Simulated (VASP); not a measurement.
# Bi2Te3 (R-3m) in VASP: single point with PBE

Aim: the single point of Bi2Te3 with PBE.

All numbers are computed with VASP 6.6.1; they aren't measurements. Logs are shortened: lines on timing, memory, paths and dates and some standing lists are left out, and cuts for length are marked.

**Measured values to compare with.**

From “Vacancy and Antisite-Induced Ferromagnetism in Liquid-Phase Exfoliated Bi2Te3”, 2024, arxiv:2412.10539, for a bulk crystal of Bi2Te3: band gap 0.17 eV.

How close the calculation comes is told below.

## Step 1: The cell of the first run

The structure is trigonal, space group R-3m (No. 166). Conventional cell: a = 4.448 Å, b = 4.448 Å, c = 32.051 Å, α = 90.00°, β = 90.00°, γ = 120.00°. Bi (site symmetry 3m) has 6 Te at 3.09 to 3.29 Å within 4.1 Å. Within 4.6 Å of Te (site symmetry -3m) lie 6 Bi at 3.29 Å and 12 Te at 4.45 to 4.56 Å. Te (site symmetry 3m) has 3 Bi at 3.09 Å and 3 Te at 4.06 Å within 4.1 Å.

## Step 2: Single point, PBE

The input, INCAR:

```
ALGO = Normal
EDIFF = 1E-7
ENCUT = 520
GGA = PE
ISIF = 2
ISMEAR = 0
LASPH = True
LCHARG = True
LELF = True
LREAL = False
LVHAR = True
LWAVE = False
NBANDS = 32
NELM = 100
PREC = Accurate
SIGMA = 0.01
```

The input, KPOINTS:

```
k-points
0
Gamma
  9 9 9
```

The input, POSCAR:

```
Bi2Te3
1.0
    2.2240699061      1.2840673589     10.6836059618
   -2.2240699061      1.2840673589     10.6836059618
    0.0000000000     -2.5681347179     10.6836059618
Bi Te
2 3
Direct
    0.3974180622      0.3974180622      0.3974180622
    0.6025819378      0.6025819378      0.6025819378
    0.0000000000      0.0000000000      0.0000000000
    0.2156238323      0.2156238323      0.2156238323
    0.7843761677      0.7843761677      0.7843761677
```

Potentials or basis: VASP PAW PBE potentials, release 64 (Bi_d, Te).

On the command line:

```bash
$ cat potpaw_PBE.64/Bi_d/POTCAR potpaw_PBE.64/Te/POTCAR > POTCAR
$ mpirun -np 1 vasp_std > vasp.out
```

OUTCAR:

```text
EDIFF = 1E-7
   ENCUT = 520
   GGA = PE
   ISIF = 2
   ISMEAR = 0
   LASPH = True
   LREAL = False
   NELM = 100
   PREC = Accurate

 ion  position               nearest neighbor table
   1  0.397  0.397  0.397-   5 3.09   5 3.09   5 3.09   3 3.29   3 3.29   3 3.29
   2  0.603  0.603  0.603-   4 3.09   4 3.09   4 3.09   3 3.29   3 3.29   3 3.29
   3  0.000  0.000  0.000-   2 3.29   1 3.29   2 3.29   2 3.29   1 3.29   1 3.29
   4  0.216  0.216  0.216-   2 3.09   2 3.09   2 3.09
   5  0.784  0.784  0.784-   1 3.09   1 3.09   1 3.09

  LATTYP: Found a trigonal (rhomboedric) cell.
 ALAT       =    10.9879366706
 COS(alpha) =     0.9180602626

  Lattice vectors:

 A1 = (   2.2240699061,   1.2840673589,  10.6836059618)
 A2 = (  -2.2240699061,   1.2840673589,  10.6836059618)
 A3 = (   0.0000000000,  -2.5681347179,  10.6836059618)

Analysis of symmetry for initial positions (statically):
=====================================================================
 Subroutine PRICEL returns:
 Original cell was already a primitive cell.

 Routine SETGRP: Setting up the symmetry group for a
 trigonal (rhombohedral) supercell.

 Subroutine GETGRP returns: Found 12 space group operations
 (whereof 12 operations were pure point group operations)
 out of a pool of 12 trial point group operations.

The static configuration has the point symmetry D_3d.

Analysis of symmetry for dynamics (positions and initial velocities):
=====================================================================
 Subroutine PRICEL returns:
 Original cell was already a primitive cell.

 Routine SETGRP: Setting up the symmetry group for a
 trigonal (rhombohedral) supercell.

 Subroutine GETGRP returns: Found 12 space group operations
 (whereof 12 operations were pure point group operations)
 out of a pool of 12 trial point group operations.

The dynamic configuration has the point symmetry D_3d.

 Subroutine INISYM returns: Found 12 space group operations
 (whereof 12 operations are pure point group operations),
 and found     1 'primitive' translations

----------------------------------------------------------------------------------------

                                     Primitive cell

  volume of cell :     183.0650

[... 93 lines left out ...]
   NELM   =    100;   NELMIN=  2; NELMDL= -5     # of ELM steps
   EDIFF  = 0.1E-06   stopping-criterion for ELM
   LREAL  =      F    real-space projection
   EDIFFG = 0.1E-05   stopping-criterion for IOM
   NSW    =      0    number of steps for IOM
   IBRION =     -1    ionic relax: 0-MD 1-quasi-New 2-CG
   NFREE  =      0    steps in history (QN), initial steepest desc. (CG)
   ISIF   =      2    stress and relaxation
   ISYM   =      2    0-nonsym 1-usesym 2-fastsym
   POTIM  = 0.5000    time-step for ionic-motion
   TEBEG  =    0.0;   TEEND  =   0.0 temperature during run
   PSTRESS=    0.0 pullay stress
   NELECT =      48.0000    total number of electrons
   NUPDOWN=      -1.0000    fix difference up-down
   EMIN   =  10.00;   EMAX   =-10.00  energy-range for DOS
   EFERMI =   0.00;   METHOD = LEGACY
   ISMEAR =     0;   SIGMA  =   0.01  broadening in eV -4-tet -1-fermi 0-gaus
   EFERMI_NEDOS =   21; number of points for ismear=-14 and -15
   IALGO  =     38    algorithm
   IMIX   =      4    mixing-type and parameters
     AMIX     =   0.40;   BMIX     =  1.00
     AMIX_MAG =   1.60;   BMIX_MAG =  1.00
  volume/ion in A,a.u.               =      36.61       247.08
  Fermi-wavevector in a.u.,A,eV,Ry     =   1.047820  1.980093 14.938208  1.097927
  Thomas-Fermi vector in A             =   2.182716
   LORBIT       =      0    0 simple, 1 ext, 2 COOP (PROOUT), +10 PAW based schemes
   GGA     = PE    functional components
   LHFCALC =     F    Hartree Fock is set to
   AEXX    =    0.0000 exact exchange contribution
   IVDW    =     0    specifies the selected vdW correction
   LEPSILON=     F    determine dielectric tensor
   LRPA    =     F    only Hartree local field effects (RPA)
 non-spin polarized calculation
 Gauss-broadening in eV      SIGMA  =   0.01
  energy-cutoff  :      520.00
  volume of cell :      183.07
 maximum number of plane-waves:      4969
 NGX is ok and might be reduce to    84

 number of electron      48.0000000 magnetization

 Free energy of the ion-electron system (eV)
  ---------------------------------------------------
  ext. energy  EPLUGINS =         0.00000000
  ---------------------------------------------------
  free energy    TOTEN  =       -18.40310305 eV

  energy without entropy =      -18.40310305  energy(sigma->0) =      -18.40310305

 E-fermi :   5.1461     XC(G=0):  -8.9332

 val. band max:        5.0473637011   @ k =   0.0000   0.0000   0.0000
 cond. band min:       5.5621526027   @ k =   0.0000   0.0000   0.0000
 fundamental gap:      0.5147889016
 Fermi energy:         5.1461451701

 k-point     1 :       0.0000    0.0000    0.0000
  band No.  band energies     occupation
      1     -17.8855      2.00000
      2     -17.8855      2.00000
      3     -17.8844      2.00000
      4     -17.8844      2.00000
      5     -17.8804      2.00000
      6     -17.8793      2.00000
[... 829 lines left out ...]
     31       9.7736      0.00000
     32      10.8494      0.00000

 [... further k-points ...]

------------------------ aborting loop because EDIFF is reached ----------------------------------------

  FORCE on cell =-STRESS in cart. coord.  units (eV):
  Direction    XX          YY          ZZ          XY          YZ          ZX
  --------------------------------------------------------------------------------------
  -------------------------------------------------------------------------------------
  Total       -0.0200097     -0.0200097     -0.0128315      0.0000000      0.0000000      0.0000000
  in kB       -0.1751239     -0.1751239     -0.1123005      0.0000000      0.0000000      0.0000000
  external PRESSURE =      -0.1541827 kB  Pullay stress =       0.0000000 kB

 VOLUME and BASIS-vectors are now :
 -----------------------------------------------------------------------------
  energy-cutoff  :      520.00
  volume of cell :      183.07
      direct lattice vectors                 reciprocal lattice vectors
     2.224069906  1.284067359 10.683605962     0.224813077  0.129795891  0.031200452
    -2.224069906  1.284067359 10.683605962    -0.224813077  0.129795891  0.031200452
     0.000000000 -2.568134718 10.683605962     0.000000000 -0.259591782  0.031200452

 POSITION                                       TOTAL-FORCE (eV/Angst)
 -----------------------------------------------------------------------------------
      0.00000     -0.00000     12.73757         0.000000      0.000000     -0.008397
      0.00000     -0.00000     19.31324         0.000000     -0.000000      0.008397
      0.00000      0.00000      0.00000         0.000000      0.000000      0.000000
      0.00000     -0.00000      6.91092         0.000000      0.000000     -0.009140
      0.00000     -0.00000     25.13990         0.000000     -0.000000      0.009140
 -----------------------------------------------------------------------------------
    total drift:                               -0.000000     -0.000000      0.000000

  FREE ENERGIE OF THE ION-ELECTRON SYSTEM (eV)
  ---------------------------------------------------
  free  energy   TOTEN  =       -18.4031030476 eV

  energy  without entropy=      -18.4031030476  energy(sigma->0) =      -18.40310305
```

OSZICAR:

```text
N       E                     dE             d eps       ncg     rms          rms(c)
DAV:   1     0.425249343000E+03    0.42525E+03   -0.21467E+04  5456   0.142E+03
DAV:   2     0.257005218835E+02   -0.39955E+03   -0.38454E+03  5784   0.366E+02
DAV:   3    -0.169024573516E+02   -0.42603E+02   -0.40690E+02  7032   0.133E+02
DAV:   4    -0.186510331534E+02   -0.17486E+01   -0.17431E+01  6040   0.293E+01
DAV:   5    -0.187340077959E+02   -0.82975E-01   -0.82970E-01  8064   0.624E+00    0.641E+00
DAV:   6    -0.183889946068E+02    0.34501E+00   -0.42714E-01  7200   0.499E+00    0.485E+00
DAV:   7    -0.183984657438E+02   -0.94711E-02   -0.24253E-01  6864   0.198E+00    0.160E+00
DAV:   8    -0.184024421925E+02   -0.39764E-02   -0.26689E-02  6168   0.911E-01    0.625E-01
DAV:   9    -0.184027325455E+02   -0.29035E-03   -0.16621E-03  6640   0.338E-01    0.281E-01
DAV:  10    -0.184030504626E+02   -0.31792E-03   -0.95989E-04  6712   0.130E-01    0.574E-02
DAV:  11    -0.184030929808E+02   -0.42518E-04   -0.57818E-05  7008   0.388E-02    0.312E-02
DAV:  12    -0.184031010493E+02   -0.80685E-05   -0.12135E-05  6264   0.156E-02    0.844E-03
DAV:  13    -0.184031031483E+02   -0.20990E-05   -0.28695E-06  5928   0.112E-02    0.275E-03
DAV:  14    -0.184031033056E+02   -0.15733E-06   -0.28820E-07  5832   0.292E-03    0.153E-03
DAV:  15    -0.184031029678E+02    0.33781E-06   -0.14267E-07  4840   0.171E-03    0.104E-03
DAV:  16    -0.184031030476E+02   -0.79749E-07   -0.76499E-09  3344   0.619E-04
   1 F= -.18403103E+02 E0= -.18403103E+02  d E =-.324492E-47
```

Wall time 55 min (1 thread of Intel Xeon Platinum 8259CL at 2.50GHz (Skylake/Cascade Lake), shared host); peak memory 1.3 GiB.

Results:

```yaml
Free_energy: -18.4031 eV
Pressure: 0.0 GPa
Largest_force: 0.009 eV/Å
Band_gap_on_the_k_mesh: 0.51 eV
```

Forces on the atoms (eV/Å):
```
Bi   0.000  0.000 -0.008
Bi   0.000  0.000  0.008
Te   0.000  0.000  0.000
Te   0.000  0.000 -0.009
Te   0.000  0.000  0.009
```

Caveat: spin-orbit coupling is left out, which moves the levels of the heavy elements.

## Step 3: Comparison with measurements

Step 2. Measured gap of Bi2Te3: 0.17 eV (quoted in “Vacancy and Antisite-Induced Ferromagnetism in Liquid-Phase Exfoliated Bi2Te3”, 2024, arxiv:2412.10539). This calculation gives 0.51 eV (+0.34 eV). Spin-orbit coupling on Bi, Te is left out. The value is that of PBE on a finite k mesh, which can miss the band edges, without temperature or zero-point motion.
